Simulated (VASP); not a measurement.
# I2O3 (Pn-3m) in VASP: notebook

Runs on I2O3. Level: PBE. Tasks: single point.

Program: VASP 6.6.1. These are calculated values, not measurements. Logs are shortened: lines on timing, memory, paths and dates and some standing lists are left out, and cuts for length are marked.

### Step 1. The cell of the first run

Symmetry: Pn-3m, No. 224, cubic system. The conventional cell has a = 5.551 Å, b = 5.551 Å, c = 5.551 Å, α = 90.00°, β = 90.00°, γ = 90.00°. I (site symmetry -3m) has 6 O at 2.40 Å within 3.2 Å. Within 3.2 Å of O (site symmetry -42m) lie 4 I at 2.40 Å and 4 O at 2.78 Å.

### Step 2. Single point, PBE

INCAR

```
SYSTEM = I2O3
PREC = Accurate
ENCUT = 520
EDIFF = 1E-7
ISMEAR = -1
SIGMA = 0.06122561905347299
LREAL = .False.
LASPH = .True.
NELM = 100
ALGO = Normal
ISIF = 2
LWAVE = .False.
LCHARG = .True.
GGA = PE
LELF = .True.
LVHAR = .True.
NBANDS = 43
```

KPOINTS

```
regular mesh
0
Gamma
  10 10 10
  0 0 0
```

POSCAR

```
I2O3
1.0
    5.5513641575      0.0000000000      0.0000000000
    0.0000000000      5.5513641575      0.0000000000
    0.0000000000      0.0000000000      5.5513641575
I O
4 6
Direct
    0.2500000000      0.2500000000      0.2500000000
    0.7500000000      0.7500000000      0.2500000000
    0.7500000000      0.2500000000      0.7500000000
    0.2500000000      0.7500000000      0.7500000000
    0.5000000000      0.0000000000      0.0000000000
    0.0000000000      0.5000000000      0.0000000000
    0.0000000000      0.0000000000      0.5000000000
    0.5000000000      0.5000000000      0.0000000000
    0.5000000000      0.0000000000      0.5000000000
    0.0000000000      0.5000000000      0.5000000000
```

Potentials or basis: VASP PAW PBE potentials, release 64 (I, O).

Launch:

```
$ cat potpaw_PBE.64/I/POTCAR potpaw_PBE.64/O/POTCAR > POTCAR
$ mpirun -np 1 vasp_std > vasp.out
```

OUTCAR:

```text
SYSTEM = I2O3
   PREC = Accurate
   ENCUT = 520
   EDIFF = 1E-7
   ISMEAR = -1
   LREAL = .False.
   LASPH = .True.
   NELM = 100
   ISIF = 2
   GGA = PE

 ion  position               nearest neighbor table
   1  0.250  0.250  0.250-   5 2.40   6 2.40   7 2.40   8 2.40   9 2.40  10 2.40
   2  0.750  0.750  0.250-   5 2.40   6 2.40   7 2.40   8 2.40   9 2.40  10 2.40
   3  0.750  0.250  0.750-   5 2.40   6 2.40   7 2.40   8 2.40   9 2.40  10 2.40
   4  0.250  0.750  0.750-   5 2.40   6 2.40   7 2.40   8 2.40   9 2.40  10 2.40
   5  0.500  0.000  0.000-   1 2.40   2 2.40   3 2.40   4 2.40
   6  0.000  0.500  0.000-   1 2.40   2 2.40   3 2.40   4 2.40
   7  0.000  0.000  0.500-   1 2.40   2 2.40   3 2.40   4 2.40
   8  0.500  0.500  0.000-   1 2.40   2 2.40   3 2.40   4 2.40
   9  0.500  0.000  0.500-   1 2.40   2 2.40   3 2.40   4 2.40
  10  0.000  0.500  0.500-   1 2.40   2 2.40   3 2.40   4 2.40

  LATTYP: Found a simple cubic cell.
 ALAT       =     5.5513641575

  Lattice vectors:

 A1 = (   5.5513641575,   0.0000000000,   0.0000000000)
 A2 = (   0.0000000000,   5.5513641575,   0.0000000000)
 A3 = (   0.0000000000,   0.0000000000,   5.5513641575)

Analysis of symmetry for initial positions (statically):
=====================================================================
 Subroutine PRICEL returns:
 Original cell was already a primitive cell.

 Routine SETGRP: Setting up the symmetry group for a
 simple cubic supercell.

 Subroutine GETGRP returns: Found 48 space group operations
 (whereof 24 operations were pure point group operations)
 out of a pool of 48 trial point group operations.

The static configuration has the point symmetry T_d .
 The point group associated with its full space group is O_h .

Analysis of symmetry for dynamics (positions and initial velocities):
=====================================================================
 Subroutine PRICEL returns:
 Original cell was already a primitive cell.

 Routine SETGRP: Setting up the symmetry group for a
 simple cubic supercell.

 Subroutine GETGRP returns: Found 48 space group operations
 (whereof 24 operations were pure point group operations)
 out of a pool of 48 trial point group operations.

The dynamic configuration has the point symmetry T_d .
 The point group associated with its full space group is O_h .

 Subroutine INISYM returns: Found 48 space group operations
 (whereof 24 operations are pure point group operations),
 and found     1 'primitive' translations

----------------------------------------------------------------------------------------

                                     Primitive cell

  volume of cell :     171.0800

  direct lattice vectors                    reciprocal lattice vectors
     5.551364158  0.000000000  0.000000000     0.180135904  0.000000000  0.000000000
     0.000000000  5.551364158  0.000000000     0.000000000  0.180135904  0.000000000
     0.000000000  0.000000000  5.551364158     0.000000000  0.000000000  0.180135904

  length of vectors
     5.551364158  5.551364158  5.551364158     0.180135904  0.180135904  0.180135904

  position of ions in fractional coordinates (direct lattice)
     0.250000000  0.250000000  0.250000000
     0.750000000  0.750000000  0.250000000
     0.750000000  0.250000000  0.750000000
     0.250000000  0.750000000  0.750000000
     0.500000000  0.000000000  0.000000000
     0.000000000  0.500000000  0.000000000
     0.000000000  0.000000000  0.500000000
     0.500000000  0.500000000  0.000000000
     0.500000000  0.000000000  0.500000000
     0.000000000  0.500000000  0.500000000

  ion indices of the primitive-cell ions
   primitive index   ion index
                 1           1
                 2           2
                 3           3
                 4           4
                 5           5
                 6           6
                 7           7
                 8           8
                 9           9
                10          10

----------------------------------------------------------------------------------------

 KPOINTS: regular mesh

Automatic generation of k-mesh.
 Grid dimensions read from file:
 generate k-points for:   10   10   10

 Generating k-lattice:

  Cartesian coordinates                     Fractional coordinates (reciprocal lattice)
     0.018013590  0.000000000  0.000000000     0.100000000  0.000000000  0.000000000
     0.000000000  0.018013590  0.000000000     0.000000000  0.100000000  0.000000000
     0.000000000  0.000000000  0.018013590     0.000000000  0.000000000  0.100000000

  Length of vectors
     0.018013590  0.018013590  0.018013590

  Shift w.r.t. Gamma in fractional coordinates (k-lattice)
     0.000000000  0.000000000  0.000000000

 Subroutine IBZKPT returns following result:
 ===========================================

 Found     56 irreducible k-points:

 Following reciprocal coordinates:
            Coordinates               Weight
  0.000000  0.000000  0.000000      1.000000
  0.100000  0.000000  0.000000      6.000000
  0.200000  0.000000  0.000000      6.000000
  0.300000  0.000000  0.000000      6.000000
  0.400000  0.000000  0.000000      6.000000
  0.500000  0.000000  0.000000      3.000000
[... 16 lines left out ...]
  0.200000  0.100000  0.100000     24.000000
  0.300000  0.100000  0.100000     24.000000
 [... further k-points ...]
   k-points           NKPTS =     56   k-points in BZ     NKDIM =     56   number of bands    NBANDS=     43
   number of dos      NEDOS =    301   number of ions     NIONS =     10
   total plane-waves  NPLWV =  74088
   dimension x,y,z NGX =    42 NGY =   42 NGZ =   42
   dimension x,y,z NGXF=    84 NGYF=   84 NGZF=   84
   ions per type =               4   6
   NGX,Y,Z   is equivalent  to a cutoff of  12.58, 12.58, 12.58 a.u.
   NGXF,Y,Z  is equivalent  to a cutoff of  25.16, 25.16, 25.16 a.u.
 SYSTEM =  I2O3
   PREC   = accura    normal or accurate (medium, high low for compatibility)
   ISTART =      0    job   : 0-new  1-cont  2-samecut
   ICHARG =      2    charge: 1-file 2-atom 10-const
   ISPIN  =      1    spin polarized calculation?
   LNONCOLLINEAR =      F non collinear calculations
   LSORBIT =      F    spin-orbit coupling
   LASPH  =      T    aspherical Exc in radial PAW
   ENCUT  =  520.0 eV  38.22 Ry    6.18 a.u.  10.32 10.32 10.32*2*pi/ulx,y,z
   NELM   =    100;   NELMIN=  2; NELMDL= -5     # of ELM steps
   EDIFF  = 0.1E-06   stopping-criterion for ELM
   LREAL  =      F    real-space projection
   EDIFFG = 0.1E-05   stopping-criterion for IOM
   NSW    =      0    number of steps for IOM
   IBRION =     -1    ionic relax: 0-MD 1-quasi-New 2-CG
   NFREE  =      0    steps in history (QN), initial steepest desc. (CG)
   ISIF   =      2    stress and relaxation
   ISYM   =      2    0-nonsym 1-usesym 2-fastsym
   POTIM  = 0.5000    time-step for ionic-motion
   TEBEG  =    0.0;   TEEND  =   0.0 temperature during run
   PSTRESS=    0.0 pullay stress
   NELECT =      64.0000    total number of electrons
   NUPDOWN=      -1.0000    fix difference up-down
   EMIN   =  10.00;   EMAX   =-10.00  energy-range for DOS
   EFERMI =   0.00;   METHOD = LEGACY
   ISMEAR =    -1;   SIGMA  =   0.06  broadening in eV -4-tet -1-fermi 0-gaus
   EFERMI_NEDOS =   21; number of points for ismear=-14 and -15
   IALGO  =     38    algorithm
   IMIX   =      4    mixing-type and parameters
     AMIX     =   0.40;   BMIX     =  1.00
     AMIX_MAG =   1.60;   BMIX_MAG =  1.00
  volume/ion in A,a.u.               =      17.11       115.45
  Fermi-wavevector in a.u.,A,eV,Ry     =   1.179601  2.229123 18.931940  1.391458
  Thomas-Fermi vector in A             =   2.315909
   LORBIT       =      0    0 simple, 1 ext, 2 COOP (PROOUT), +10 PAW based schemes
   GGA     = PE    functional components
   LHFCALC =     F    Hartree Fock is set to
   AEXX    =    0.0000 exact exchange contribution
   IVDW    =     0    specifies the selected vdW correction
   LEPSILON=     F    determine dielectric tensor
   LRPA    =     F    only Hartree local field effects (RPA)
 non-spin polarized calculation
  energy-cutoff  :      520.00
  volume of cell :      171.08
 maximum number of plane-waves:      4648
 NGX is ok and might be reduce to    42

 number of electron      63.9999974 magnetization

 Free energy of the ion-electron system (eV)
  ---------------------------------------------------
  ext. energy  EPLUGINS =         0.00000000
  ---------------------------------------------------
  free energy    TOTEN  =       -32.66981813 eV

  energy without entropy =      -32.61110767  energy(sigma->0) =      -32.64046290

 E-fermi :   6.0160     XC(G=0):  -9.9679

 val. band max:        6.0082552714   @ k =   0.4000   0.1000   0.0000
 cond. band min:       6.0259845167   @ k =   0.5000   0.1000   0.1000
 fundamental gap:      0.0177292454
 Fermi energy:         6.0160055916

 k-point     1 :       0.0000    0.0000    0.0000
  band No.  band energies     occupation
      1     -13.8144      2.00000
      2     -12.5514      2.00000
      3     -12.5514      2.00000
      4     -11.6914      2.00000
      5     -11.6914      2.00000
      6     -11.5768      2.00000
[... 35 lines left out ...]
     42      11.6940      0.00000
     43      11.6940      0.00000

 k-point     2 :       0.1000    0.0000    0.0000
  band No.  band energies     occupation
      1     -13.7895      2.00000
      2     -12.5883      2.00000
      3     -12.5330      2.00000
      4     -11.7157      2.00000
      5     -11.6914      2.00000
      6     -11.5906      2.00000
[... 35 lines left out ...]
     42      11.7402      0.00000
     43      11.7403      0.00000

 k-point     3 :       0.2000    0.0000    0.0000
  band No.  band energies     occupation
      1     -13.7161      2.00000
      2     -12.6951      2.00000
      3     -12.4793      2.00000
      4     -11.7857      2.00000
      5     -11.6917      2.00000
      6     -11.6211      2.00000
[... 919 lines left out ...]
      6     -11.6529      2.00000
[... 35 lines left out ...]
     42      11.9904      0.00000
     43      12.0234      0.00000

 k-point    24 :       0.3000    0.1000    0.1000
  band No.  band energies     occupation
      1     -13.5513      2.00000
      2     -12.8313      2.00000
      3     -12.4342      2.00000
      4     -11.9126      2.00000
      5     -11.7297      2.00000
      6     -11.6861      2.00000
[... 35 lines left out ...]
     42      12.1757      0.00000
     43      12.2513      0.00000

 [... further k-points ...]
[... 5 lines left out ...]
  --------------------------------------------------------------------------------------
  -------------------------------------------------------------------------------------
  Total       -2.2977740     -2.2977740     -2.2977740      0.0000000      0.0000000     -0.0000000
  in kB      -21.5188345    -21.5188345    -21.5188345      0.0000000      0.0000000     -0.0000000
  external PRESSURE =     -21.5188345 kB  Pullay stress =       0.0000000 kB

 VOLUME and BASIS-vectors are now :
 -----------------------------------------------------------------------------
  energy-cutoff  :      520.00
  volume of cell :      171.08
      direct lattice vectors                 reciprocal lattice vectors
     5.551364158  0.000000000  0.000000000     0.180135904  0.000000000  0.000000000
     0.000000000  5.551364158  0.000000000     0.000000000  0.180135904  0.000000000
     0.000000000  0.000000000  5.551364158     0.000000000  0.000000000  0.180135904

 POSITION                                       TOTAL-FORCE (eV/Angst)
 -----------------------------------------------------------------------------------
      1.38784      1.38784      1.38784         0.000000     -0.000000     -0.000000
      4.16352      4.16352      1.38784         0.000000     -0.000000     -0.000000
      4.16352      1.38784      4.16352         0.000000     -0.000000      0.000000
      1.38784      4.16352      4.16352         0.000000      0.000000      0.000000
      2.77568      0.00000      0.00000         0.000000      0.000000     -0.000000
      0.00000      2.77568      0.00000        -0.000000      0.000000      0.000000
      0.00000      0.00000      2.77568        -0.000000      0.000000      0.000000
      2.77568      2.77568      0.00000        -0.000000     -0.000000     -0.000000
      2.77568      0.00000      2.77568        -0.000000     -0.000000      0.000000
      0.00000      2.77568      2.77568        -0.000000     -0.000000      0.000000
 -----------------------------------------------------------------------------------
    total drift:                               -0.000000      0.000000     -0.000000

  FREE ENERGIE OF THE ION-ELECTRON SYSTEM (eV)
  ---------------------------------------------------
  free  energy   TOTEN  =       -32.6698181334 eV

  energy  without entropy=      -32.6111076670  energy(sigma->0) =      -32.64046290
```

Wall time 8.9 min (1 thread of Intel Xeon Platinum 8488C (Sapphire Rapids), shared host); peak memory 0.44 GiB.

Results:

| Property | Result |
| --- | --- |
| Free energy | -32.6698 eV |
| Pressure | -2.2 GPa |
| Band gap on the k mesh | zero (bands 32 and 33 overlap by 0.81 eV) |

Caveat: spin-orbit coupling is left out, which moves the levels of the heavy elements.

(Part 1 of 2 ends here.)
